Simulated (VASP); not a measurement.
Ta2N: single point with LDA

The system is Ta2N.

```
CELL_PARAMETERS angstrom
2.89938 0.00000 0.00000
-1.44969 2.51094 0.00000
0.00000 0.00000 4.91156
ATOMIC_POSITIONS crystal
Ta 0.66667 0.33333 0.74669
Ta 0.33333 0.66667 0.25331
N 0.00000 0.00000 0.00000
```

```
Program             : VASP 6.6.1
Task                : single point
Functional          : LDA
Potentials or basis : VASP PAW LDA potentials, release 64 (Ta_pv, N)
Cutoff              : 520 eV
k mesh              : 18 × 18 × 10
Occupations         : gaussian, width 0.15 eV
Spin                : no spin polarisation
```

* Pressure: 34.6 GPa
* Largest force: 1.526 eV/Å
* Band gap on the k mesh: zero (an odd number of electrons rules out a gap without spin polarisation)

Forces on the atoms (eV/Å):
```
Ta   0.000  0.000 -1.526
Ta   0.000  0.000  1.526
N    0.000  0.000  0.000
```

Stress tensor (GPa, compression positive):
```
41.58  0.00  0.00
 0.00 41.58  0.00
 0.00  0.00 20.65
```

Levels at points of the mesh, in eV from the Fermi level:
```csv
k point,band 11,band 12,band 13,band 14,band 15,band 16,band 17,band 18
"(0.00, 0.00, 0.00)",-4.78,-1.54,-0.25,-0.25,0.33,1.03,1.03,1.49
"(0.50, 0.00, 0.00)",-5.24,-2.36,-0.92,1.09,3.11,4.58,4.96,5.04
"(0.00, 0.00, 0.50)",-3.62,-2.86,-0.93,-0.93,1.67,2.74,2.74,2.77
"(0.50, 0.00, 0.50)",-4.04,-1.86,-1.79,-0.46,1.30,4.71,4.94,5.16
```

Run time: 3.3 min on 1 thread of Intel(R) Xeon(R) Platinum 8259CL CPU @ 2.50GHz (Skylake/Cascade Lake), on a shared host, peak memory 0.31 GiB.

Caveat: the stress differs along the axes, from 21 to 42 GPa; spin-orbit coupling is left out, which moves the levels of the heavy elements; forces of over 1 eV/Å act on the atoms, so gaps and moduli don't describe the material at rest.
